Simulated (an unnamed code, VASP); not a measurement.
## Two plane-wave programs on AlRu

INCAR

```
SYSTEM = AlRu
PREC = Accurate
ENCUT = 450
EDIFF = 1E-6
ISMEAR = 0
SIGMA = 0.1
LREAL = .FALSE.
LASPH = .TRUE.
NELM = 300
ALGO = Normal
ISIF = 2
LWAVE = .FALSE.
LCHARG = .TRUE.
LDIPOL = .TRUE.
IDIPOL = 3
DIPOL = 0.5 0.5 0.500
GGA = PE
LVHAR = .TRUE.
LVACPOTAV = .TRUE.
NBANDS = 44
GGA_COMPAT = .FALSE.
NELMDL = -8
AMIX = 0.1
BMIX = 1E-4
AMIX_MAG = 0.4
BMIX_MAG = 1E-4
KPAR = 4
```

Contents of KPOINTS:

```
regular mesh
0
G
  12 12 1
  0 0 0
```

The input POSCAR:

```
AlRu
1.0
    3.0040847246      0.0000000000      0.0000000000
    0.0000000000      3.0040847246      0.0000000000
    0.0000000000      0.0000000000     25.5142965360
Ru Al
4 4
Direct
    0.5000000000      0.5000000000      0.2939528428
    0.5000000000      0.5000000000      0.4116940755
    0.5000000000      0.5000000000      0.5294353082
    0.5000000000      0.5000000000      0.6471765408
    0.0000000000      0.0000000000      0.3528234592
    0.0000000000      0.0000000000      0.4705646918
    0.0000000000      0.0000000000      0.5883059245
    0.0000000000      0.0000000000      0.7060471572
```

Input for the unnamed code:

```yaml
crystal:
  lattice:
    - [3.0040847246, 0.0, 0.0]
    - [0.0, 3.0040847246, 0.0]
    - [0.0, 0.0, 25.514296536]
  atoms:
    - { symbol: Ru, position: [0.5, 0.5, 0.2939528428] }
    - { symbol: Al, position: [0.0, 0.0, 0.3528234592] }
    - { symbol: Ru, position: [0.5, 0.5, 0.4116940755] }
    - { symbol: Al, position: [0.0, 0.0, 0.4705646918] }
    - { symbol: Ru, position: [0.5, 0.5, 0.5294353082] }
    - { symbol: Al, position: [0.0, 0.0, 0.5883059245] }
    - { symbol: Ru, position: [0.5, 0.5, 0.6471765408] }
    - { symbol: Al, position: [0.0, 0.0, 0.7060471572] }
basis:
  ecutwfc: 420
kpoints:
  mp_grid: { grid: [12, 12, 1] }
hamiltonian:
  xc: pbe
scf:
  occupations: { method: gaussian, width: 0.1 }
output:
  forces: true
  stress: true
  eigenvalues: true
  write_density: true
  write_potential: true
  elf: true
  volumetric_format: npy
efield:
  axis: 3
  dipole_correction: true
  ramp_width: 0.04
```

Alike in both runs: task single point; functional PBE; k mesh 12 × 12 × 1; occupations gaussian, width 0.1 eV; no spin polarisation.

```csv
,VASP,unnamed code
version,VASP 6.6.1,unnamed code
potentials or method,"VASP PAW PBE potentials, release 64 (Ru_pv, Al)","scalar-relativistic, plane waves, PAW"
plane-wave cutoff (eV),450,420
valence electrons in the cell,68,76
```

The unnamed code gave:

| Item | Value |
| --- | --- |
| gap on the k mesh at the Fermi level (eV) | none |
| rms of the force components (eV/Å) | 0.457 |
| work function, face that differs most (eV) | 3.25 |

**Question.** What did VASP give for the same quantities?

**Answer.** gap on the k mesh at the Fermi level (eV): none; rms of the force components (eV/Å): 0.455; work function, face that differs most (eV): 3.26.

A gap of «none» marks a metal or a gap that the smearing closes. VASP's potentials hold 68 valence electrons a cell and the unnamed code's 76, so a difference there can come from the potentials and not from the codes. The unnamed code's warnings: xc potential rough in thin density.

Cost of the runs:

- unnamed code: 93 s of wall time on 1 thread of an AMD EPYC 7571, started by `dft run input.yaml --threads 1 --pin off --max-ram 2560MiB --backend cpu --events-out ev --progress --plain --runs-dir out`.

Each time is that of a single run on a host shared with other jobs, which can slow it. A run may also have computed things that aren't shown. The unnamed code was a development build. These times show the scale of the cost.
